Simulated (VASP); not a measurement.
ScIr3:

```
Sc Ir
1.0
     3.92767    0.00000    0.00000
     0.00000    3.92767    0.00000
     0.00000    0.00000    3.92767
Sc Ir
1 3
Direct
  0.00000 0.00000 0.00000
  0.00000 0.50000 0.50000
  0.50000 0.50000 0.00000
  0.50000 0.00000 0.50000
```

- Program: VASP 6.6.1
- Task: relaxation of cell and atoms
- Functional: LDA
- Potentials or basis: VASP PAW LDA potentials, release 64 (Sc_sv, Ir)
- Cutoff: 500 eV
- k mesh: 15 × 15 × 15
- Occupations: fermi-dirac, width 0.1 eV
- Spin: no spin polarisation

At the start: pressure -9.8 GPa; volume 15.15 Å³/atom.

How do energy, volume and symmetry change on relaxing?

Over 7 steps the energy falls by 17.6 meV/atom and the volume is 14.59 Å³/atom (-3.7 %); space group Pm-3m (No. 221, to 0.1 Å) before and after.

Step by step:
```
step  energy change (eV)  largest force (eV/Å)  pressure (GPa)  volume (Å³)
   1              0.0000                0.0000           -9.80        60.59
   2              0.5022                0.0000           36.38        52.82
   3             -0.0702                0.0000           -0.42        58.46
   4             -0.0704                0.0000           -0.06        58.38
   5             -0.0703                0.0000            0.16        58.34
   6             -0.0703                0.0000           -0.36        58.44
   7             -0.0704                0.0000            0.00        58.37
```

Final structure:
```yaml
crystal:
  lattice:
    - [3.87911, 0.00000, 0.00000]
    - [0.00000, 3.87911, 0.00000]
    - [0.00000, 0.00000, 3.87911]
  atoms:
    - { symbol: Sc, position: [0.00000, 0.00000, 0.00000] }
    - { symbol: Ir, position: [0.00000, 0.50000, 0.50000] }
    - { symbol: Ir, position: [0.50000, 0.50000, 0.00000] }
    - { symbol: Ir, position: [0.50000, 0.00000, 0.50000] }
```

Cost: the LDA cell relaxation behind this (4 atoms in its input) needed 9.2 min on one MPI rank of Intel Xeon 6975P-C. The command was `mpirun -np 1 vasp_std > vasp.out`. The host was shared with other jobs.
